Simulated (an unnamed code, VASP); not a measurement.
## Pb: VASP beside the unnamed code

```
CELL_PARAMETERS angstrom
-1.97966 1.97966 1.88068
1.97966 -1.97966 1.88068
1.97966 1.97966 -1.88068
ATOMIC_POSITIONS crystal
Pb 0.00000 0.00000 0.00000
```

Change from the starting cell: strain +0.000 along x and y, -0.050 along z, atoms carried along.

Alike in both runs: task single point; functional LDA; k mesh 18 × 18 × 18; occupations gaussian, width 0.15 eV; no spin polarisation.

|  | VASP | unnamed code |
| --- | --- | --- |
| version | VASP 6.6.1 | unnamed code |
| potentials or method | VASP PAW LDA potentials, release 64 (Pb_d) | scalar-relativistic, plane waves, PAW |
| plane-wave cutoff (eV) | 520 | 420 |
| valence electrons in the cell | 14 | 14 |

```csv
,VASP,unnamed code,unnamed code less VASP
gap on the k mesh at the Fermi level (eV),none,none,-
pressure (GPa),-0.9,-0.9,-0.06
"traceless stress, the component that is largest in VASP (GPa)",-0.69,-0.69,-0.003
```

LDA's correlation is that of Perdew and Zunger in VASP and of Perdew and Wang (1992) in the unnamed code. A gap of «none» marks a metal or a gap that the smearing closes.

Spin-orbit coupling is off throughout.
